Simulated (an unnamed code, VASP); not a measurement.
One calculation of BaW, two programs

```
Ba W
1.0
     5.38188    0.00000    0.00000
    -2.69094    4.66085    0.00000
     0.00000    0.00000    6.37729
Ba W
3 3
Direct
  0.68712 0.00000 0.66667
  0.00000 0.68712 0.33333
  0.31288 0.31288 0.00000
  0.57883 0.00000 0.16667
  0.00000 0.57883 0.83333
  0.42117 0.42117 0.50000
```

Alike in both runs: functional PBE; k mesh 6 × 6 × 4; occupations gaussian, width 0.1 eV; no spin polarisation.

The unnamed code relaxed the structure, and its values are those at the end. VASP's run is a single point on that final structure, the one shown.

|  | VASP | unnamed code |
| --- | --- | --- |
| version | VASP 6.6.1 | unnamed code |
| potentials or method | VASP PAW PBE potentials, release 64 (Ba_sv, W_sv) | scalar-relativistic, plane waves, PAW |
| plane-wave cutoff (eV) | 520 | 420 |
| valence electrons in the cell | 72 | 72 |

```tsv
	VASP	unnamed code	unnamed code less VASP
gap on the k mesh at the Fermi level (eV)	none	none	-
pressure (GPa)	2.0	0.0	-1.97
rms of the force components (eV/Å)	0.101	0.004	-0.0973
```

A gap of «none» marks a metal or a gap that the smearing closes. The functional is the same, so the differences come from potentials, cutoffs and numerics.

Neither program's run includes spin-orbit coupling.

Cost of the runs:

|  | unnamed code | VASP |
| --- | --- | --- |
| wall time | 59 s | not given |
| run on | 1 thread | 1 core |
| processor | Arm Neoverse V2 | Intel Xeon 6975P-C (Granite Rapids) |
| launch command | `dft run input.yaml --threads 1 --pin off --max-ram 2560MiB --backend cpu --events-out ev --progress --plain --runs-dir out` | `mpirun -np 1 vasp_std > vasp.out` |

Each run was timed once on a host shared with other jobs, which can slow it. The unnamed code's time covers its whole relaxation, of 4 steps. The unnamed code was a development build.
